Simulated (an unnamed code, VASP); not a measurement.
## One calculation of Na2S, two programs

```
Na S
1.0
     7.06397    0.00000    0.00000
     0.00000    4.29268    0.00000
     0.00000    0.00000    8.31111
Na S
8 4
Cartesian
  4.5561 1.0732 0.6062
  6.9154 3.2195 1.3960
  3.3835 3.2195 2.7596
  6.0398 3.2195 4.7618
  0.1485 1.0732 6.9152
  2.5078 3.2195 7.7049
  1.0241 1.0732 3.5493
  3.6805 1.0732 5.5515
  1.7879 1.0732 0.9336
  5.3199 1.0732 3.2219
  1.7440 3.2195 5.0892
  5.2760 3.2195 7.3775
```

Alike in both runs: task electric field gradients; functional PBE; k mesh 4 × 7 × 4; occupations fermi-dirac, width 0.02 eV; no spin polarisation.

|  | VASP | unnamed code |
| --- | --- | --- |
| version | VASP 6.6.1 | unnamed code |
| potentials or method | VASP PAW PBE potentials, release 64 (Na_pv, S) | plane-wave PAW, scalar-relativistic |
| plane-wave cutoff (eV) | 520 | 420 |
| valence electrons in the cell | 80 | 96 |

VASP gave:

| Quantity | Value |
| --- | --- |
| gap on the k mesh at the Fermi level (eV) | 2.26 |
| pressure (GPa) | 1.1 |
| traceless stress, the component that is largest in VASP (GPa) | -0.12 |
| rms of the force components (eV/Å) | 0.011 |
| size of Vzz on the site where it differs most (V/Å²) | 6.4 |

**Question.** Which values does the unnamed code return?

**Answer.** gap on the k mesh at the Fermi level (eV): 2.26; pressure (GPa): 1.1; traceless stress, the component that is largest in VASP (GPa): -0.12; rms of the force components (eV/Å): 0.010; size of Vzz on the site where it differs most (V/Å²): 5.9.

Atom by atom the forces differ by 0.001 eV/Å (rms over components). The functional is the same, so the differences come from potentials, cutoffs and numerics. VASP's potentials hold 80 valence electrons a cell and the unnamed code's 96, so a difference there can come from the potentials and not from the codes.

How long it took:

- unnamed code: 33 s of wall time on 1 thread of an Arm Neoverse V2, started by `dft run input.yaml --threads 1 --pin off --max-ram 2560MiB --backend cpu --events-out ev --progress --plain --runs-dir out`.

Each time is that of a single run on a host shared with other jobs, which can slow it. A time includes anything else that the run computed. The unnamed code was a development build. These times show the scale of the cost.
